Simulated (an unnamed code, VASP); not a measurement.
**Cu: VASP beside the unnamed code**

```
CELL_PARAMETERS angstrom
-0.01788 1.78844 1.78844
1.78844 -0.01788 1.78844
1.77056 1.77056 0.00000
ATOMIC_POSITIONS crystal
Cu 0.00000 0.00000 0.00000
```

Change from the starting cell: strain -0.0200 x Voigt [0, 0, 0, 0, 0, 1], atoms carried along.

Alike in both runs: task single point; functional r2SCAN; k mesh 28 × 28 × 28; occupations gaussian, width 0.15 eV; no spin polarisation.

|  | VASP | unnamed code |
| --- | --- | --- |
| version | VASP 6.6.1 | unnamed code |
| potentials or method | VASP PAW PBE potentials, release 64 (Cu) | scalar-relativistic, plane waves, PAW |
| plane-wave cutoff (eV) | 520 | 500 |
| valence electrons in the cell | 11 | 19 |

```tsv
	VASP	unnamed code	unnamed code less VASP
gap on the k mesh at the Fermi level (eV)	none	none	-
pressure (GPa)	0.7	0.0	-0.63
traceless stress, the component that is largest in VASP (GPa)	1.93	1.94	+0.010
```

VASP's potentials were made for PBE, not for r2SCAN. A gap of «none» marks a metal or a gap that the smearing closes. VASP's potentials hold 11 valence electrons a cell and the unnamed code's 19, so a difference there can come from the potentials and not from the codes.

How long it took:

|  | VASP | unnamed code |
| --- | --- | --- |
| wall time | not given | 143 s |
| run on | 1 core | 1 thread |
| processor | virtual AMD Turin | Intel Xeon at 2.5 GHz (Skylake/Cascade Lake) |
| launch command | `mpirun -np 1 vasp_std > vasp.out` | `dft run input.yaml --threads 1 --pin off --max-ram 2560MiB --backend cpu --events-out ev --progress --plain --runs-dir out` |

Each run was timed once on a host shared with other jobs, which can slow it. A time includes anything else that the run computed. The unnamed code was a development build. These times show the scale of the cost.
